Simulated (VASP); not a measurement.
Here is a VASP 6.6.1 calculation.

The input INCAR:

```
SYSTEM = DyO2
PREC = Accurate
ENCUT = 800
EDIFF = 1E-6
ISMEAR = 0
SIGMA = 0.1
LREAL = .False.
LASPH = .True.
NELM = 300
ALGO = All
ISIF = 2
LWAVE = .False.
LCHARG = .False.
GGA = PE
NBANDS = 23
GGA_COMPAT = .False.
LMAXMIX = 6
ISEARCH = 1
KPAR = 4
```

The input KPOINTS:

```
regular mesh
0
Gamma
  6 6 4
  0 0 0
```

File POSCAR:

```
DyO2
1.0
    2.9544001700      0.0000000000      0.0000000000
   -1.4772000800      2.5585856000      0.0000000000
    0.0000000000      0.0000000000      5.1679957700
Dy O
1 2
Direct
    0.0000000000      0.0000000000      0.0000000000
    0.3333333300      0.6666666700      0.2500000000
    0.6666666700      0.3333333300      0.7500000000
```

Potentials or basis: VASP PAW PBE potentials, release 64 (Dy, O).

Run with:

```sh
$ cat potpaw_PBE.64/Dy/POTCAR potpaw_PBE.64/O/POTCAR > POTCAR
$ mpirun -np 4 vasp_std > vasp.out
```

(1) Estimate the band gap on the k mesh.

(2) What does it give for the pressure?

(3) Predict the largest force.

Answers

(1) zero (bands 16 and 17 overlap by 0.06 eV).

(2) 26.5 GPa.

(3) 1.344 eV/Å.

Caveat: the k points lie up to 0.41 Å⁻¹ apart; spin-orbit coupling is left out, which moves the levels of the heavy elements; the run has no spin polarisation; semilocal functionals describe open f shells poorly, which spoils levels, moments and volumes; forces of over 1 eV/Å act on the atoms, so gaps and moduli don't describe the material at rest.

The PBE single point behind this (3 atoms in its input) needed 2.5 min (wall time) on 4 MPI ranks of Intel Xeon Platinum 8259CL (Skylake/Cascade Lake). The host was shared with other jobs, which can slow a run.
